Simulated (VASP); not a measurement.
The system is Ni.

```
Ni
1.0
     0.00000    1.76930    1.76930
     1.76930    0.00000    1.76930
     1.76930    1.76930    0.00000
Ni
1
Direct
  0.00000 0.00000 0.00000
```

Base run:

| Item | Value |
| --- | --- |
| Program | VASP 6.6.1 |
| Functional | PBE |
| Potentials or basis | VASP PAW PBE potentials, release 64 (Ni) |
| Cutoff | 600 eV |
| k mesh | 13 × 13 × 13 |
| Occupations | fermi-dirac, width 0.1 eV |
| Spin | collinear spin, ferromagnetic start |
| Starting moments | [2.0] μB |
| Hubbard terms | Ni d U = 6.2 eV |

Its results: pressure -10.4 GPa; net moment 0.82 μB per cell; site moments Ni +0.87 μB.

Problem. The run is repeated on the same cell with these changes: occupations from fermi-dirac, width 0.1 eV to fermi-dirac, width 0.003 eV. What comes out?

Solution. Pressure -10.8 GPa; net moment 0.84 μB per cell; site moments Ni +0.89 μB.

Caveats: the cell stands under tension; the U is typed as a test and isn't derived for this compound.

Time and hardware: of two timed runs behind this (PBE+U single point), the shorter took 35 s of wall time and the longer 49 s, on one MPI rank of Intel Xeon 8481C. Launch command: `mpirun -np 1 vasp_std > vasp.out`. The hosts were shared with other jobs, which can slow a run.
